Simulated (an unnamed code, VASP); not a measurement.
## CsGeBr3 in VASP and in the unnamed code

The input INCAR:

```
ALGO     = Normal         # electronic algorithm
EDIFF    = 1E-6           # SCF threshold, eV
ENCUT    = 520            # plane-wave cutoff, eV
ISIF     = 2              # what is computed and relaxed
ISMEAR   = 0              # smearing method
LASPH    = T              # aspherical terms in the spheres
LCHARG   = F              # write CHGCAR
LREAL    = F              # projectors in reciprocal space
LWAVE    = F              # write WAVECAR
NBANDS   = 30             # bands
NELM     = 60             # most SCF steps
PREC     = Accurate       # precision mode
SIGMA    = 0.05           # smearing width, eV
```

The input KPOINTS:

```
k-points
0
Gamma
  6 6 6
```

Contents of POSCAR:

```
CsGeBr3
1.0
    5.3119940544      0.0000000000      0.0000000000
    0.0000000000      5.3119940544      0.0000000000
    0.0000000000      0.0000000000      5.5333271400
Cs Ge Br
1 1 3
Direct
    0.0000000000      0.0000000000      0.0000000000
    0.5000000000      0.5000000000      0.5000000000
    0.5000000000      0.5000000000      0.0000000000
    0.5000000000      0.0000000000      0.5000000000
    0.0000000000      0.5000000000      0.5000000000
```

Input for the unnamed code:

```yaml
crystal:
  lattice:
    - [5.3119940544, 0.0, 0.0]
    - [0.0, 5.3119940544, 0.0]
    - [0.0, 0.0, 5.53332714]
  atoms:
    - { symbol: Cs, position: [0.0, 0.0, 0.0] }
    - { symbol: Ge, position: [0.5, 0.5, 0.5] }
    - { symbol: Br, position: [0.5, 0.5, 0.0] }
    - { symbol: Br, position: [0.5, 0.0, 0.5] }
    - { symbol: Br, position: [0.0, 0.5, 0.5] }
basis:
  ecutwfc: 420
kpoints:
  mp_grid: { grid: [6, 6, 6] }
hamiltonian:
  xc: lda
scf:
  occupations: { method: gaussian, width: 0.05 }
output:
  forces: true
  stress: true
  eigenvalues: true
```

Change from the starting cell: strain -0.040 along x and y, +0.000 along z, atoms carried along.

Alike in both runs: task single point; functional LDA; k mesh 6 × 6 × 6; occupations gaussian, width 0.05 eV; no spin polarisation.

|  | VASP | unnamed code |
| --- | --- | --- |
| version | VASP 6.6.1 | unnamed code |
| potentials or method | VASP PAW LDA potentials, release 64 (Cs_sv, Ge_d, Br) | scalar-relativistic, plane waves, PAW |
| plane-wave cutoff (eV) | 520 | 420 |
| valence electrons in the cell | 44 | 44 |

|  | VASP | unnamed code | unnamed code less VASP |
| --- | --- | --- | --- |
| gap on the k mesh at the Fermi level (eV) | 0.13 | 0.11 | -0.022 |
| least direct gap on the mesh (eV) | 0.13 | 0.11 | -0.022 |
| pressure (GPa) | 0.1 | 0.1 | -0.06 |
| traceless stress, the component that is largest in VASP (GPa) | -1.46 | -1.45 | +0.015 |

LDA's correlation is that of Perdew and Zunger in VASP and of Perdew and Wang (1992) in the unnamed code.

Neither program's run includes spin-orbit coupling.
